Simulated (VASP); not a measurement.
Set up this calculation in VASP 6.6.1, as the native input.

```
Task                   : single point
Functional             : LDA
Potentials or basis    : VASP PAW LDA potentials, release 64 (As)
Cutoff                 : 500 eV
k mesh                 : 13 × 13 × 13
Occupations            : fermi-dirac, width 0.05 eV
Spin                   : no spin polarisation
Dipole correction      : no
Further INCAR settings : ALGO = Normal; EDIFF = 1e-06; NBANDS = 12
```

The structure of As lies in POSCAR:

```
As
1.0
    0.0000000000      2.9291071953      2.9291071953
    2.9291071953      0.0000000000      2.9291071953
    2.9291071953      2.9291071953      0.0000000000
As
2
Direct
   -0.1250000000     -0.1250000000     -0.1250000000
    0.1250000000      0.1250000000      0.1250000000
```

This isn't the form of As at room conditions, which is rhombohedral.

These files were run (other wordings do the same):

INCAR

```
SYSTEM = As
PREC     = Accurate       ! precision mode
ENCUT    = 500            ! plane-wave cutoff, eV
EDIFF    = 1E-6           ! SCF threshold, eV
ISMEAR   = -1             ! smearing method
SIGMA    = 0.05           ! smearing width, eV
LREAL    = .FALSE.        ! projectors in reciprocal space
LASPH    = .TRUE.         ! aspherical terms in the spheres
NELM     = 120            ! most SCF steps
ALGO     = Normal         ! electronic algorithm
ISIF     = 2              ! what is computed and relaxed
LWAVE    = .FALSE.        ! write WAVECAR
LCHARG   = .FALSE.        ! write CHGCAR
GGA      = CA             ! functional
NBANDS   = 12             ! bands
GGA_COMPAT= .FALSE.
```

KPOINTS

```
Automatic mesh
0
G
  13 13 13
  0 0 0
```

Potentials or basis: VASP PAW LDA potentials, release 64 (As).

Run with:

```bash
$ cat potpaw_LDA.64/As/POTCAR > POTCAR
$ mpirun -np 1 vasp_std > vasp.out
```

Results of the run:

The pressure is 3.5 GPa and the band gap on the k mesh is zero (bands 5 and 6 overlap by 1.71 eV).

Caveat: the cell stands under pressure.

Wall time 30 s on 1 thread of Intel Xeon 8481C, on a shared host, peak memory 0.17 GiB.
